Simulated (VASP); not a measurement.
SiB4C, 6 atoms in the cell. The structure is tetragonal, space group P4/mmm (No. 123). Conventional cell: a = 3.288 Å, b = 3.288 Å, c = 5.046 Å, α = 90.00°, β = 90.00°, γ = 90.00°. Si (site symmetry 4/mmm) has 2 B at 1.77 Å within 2.4 Å. Within 2.0 Å of B (site symmetry 4mm) lie 1 B at 1.50 Å and 1 Si at 1.77 Å. B (site symmetry 4mm) has 1 C at 1.58 Å and 1 B at 1.89 Å within 2.1 Å. Within 2.1 Å of C (site symmetry 4/mmm) lie 2 B at 1.58 Å. The cell was generated, and may not be a known phase.

```yaml
Program: VASP 6.6.1
Task: relaxation of cell and atoms
Functional: PBE
Potentials_or_basis: VASP PAW PBE potentials, release 64 (Si, B, C)
Cutoff: 600 eV
k_mesh: 12 × 12 × 8
Occupations: gaussian, width 0.1 eV
Spin: no spin polarisation
Dipole_correction: no
Further_INCAR_settings: ALGO = Normal; EDIFF = 1e-06; IBRION = 2; EDIFFG = -0.01; NSW = 100; ISIF = 3
```

Potentials or basis: VASP PAW PBE potentials, release 64 (Si, B, C).

The run is started by

```sh
$ cat potpaw_PBE.64/Si/POTCAR potpaw_PBE.64/B/POTCAR potpaw_PBE.64/C/POTCAR > POTCAR
$ mpirun -np 1 vasp_std > vasp.out
```

Hardware: 1 thread of Intel(R) Xeon(R) 6975P-C (Granite Rapids), on a shared host.

Question: How long does it take, and how much memory?

Answer: Wall time 3.9 min on 1 thread of Intel(R) Xeon(R) 6975P-C (Granite Rapids), on a shared host, peak memory 0.27 GiB. Counts: scf iterations 64, k points 140, ion steps 11.
